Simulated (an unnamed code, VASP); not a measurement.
# HfH4 in VASP and in the unnamed code

```
Hf H
1.0
     6.58632    0.00000    0.00000
     0.00000    6.58632    0.00000
     0.00000    0.00000   28.05925
Hf H
1 4
Direct
  0.50000 0.50000 0.28511
  0.27242 0.50000 0.32287
  0.72758 0.50000 0.32287
  0.50000 0.72758 0.24735
  0.50000 0.27242 0.24735
```

Alike in both runs: functional PBE; k mesh 4 × 4 × 1; occupations gaussian, width 0.02 eV; no spin polarisation.

The unnamed code relaxed the structure, and its values are those at the end. VASP's run is a single point on that final structure, the one shown.

|  | VASP | unnamed code |
| --- | --- | --- |
| version | VASP 6.6.1 | unnamed code |
| potentials or method | VASP PAW PBE potentials, release 64 (Hf_pv, H) | scalar-relativistic, plane waves, PAW |
| plane-wave cutoff (eV) | 520 | 420 |
| valence electrons in the cell | 14 | 30 |

The unnamed code gave:

* gap on the k mesh at the Fermi level (eV): 3.89
* least direct gap on the mesh (eV): 3.89
* rms of the force components (eV/Å): 0.002

**Question.** What did VASP give for the same quantities?

**Answer.** gap on the k mesh at the Fermi level (eV): 3.88; least direct gap on the mesh (eV): 3.88; rms of the force components (eV/Å): 0.008.

The functional is the same, so the differences come from potentials, cutoffs and numerics. VASP's potentials hold 14 valence electrons a cell and the unnamed code's 30, so a difference there can come from the potentials and not from the codes. The unnamed code's warnings: slab cell height set.

Neither program's run includes spin-orbit coupling.

Time and hardware:

- unnamed code: 60 s of wall time on 1 thread of an AMD EPYC 9R45 (Zen 5), started by `dft run input.yaml --threads 1 --pin off --max-ram 2048MiB --backend cpu --events-out ev --progress --plain --runs-dir out`.

Each run was timed once on a host shared with other jobs, which can slow it. The unnamed code's time covers its whole relaxation, of 13 steps. The unnamed code was a development build. These times show the scale of the cost.
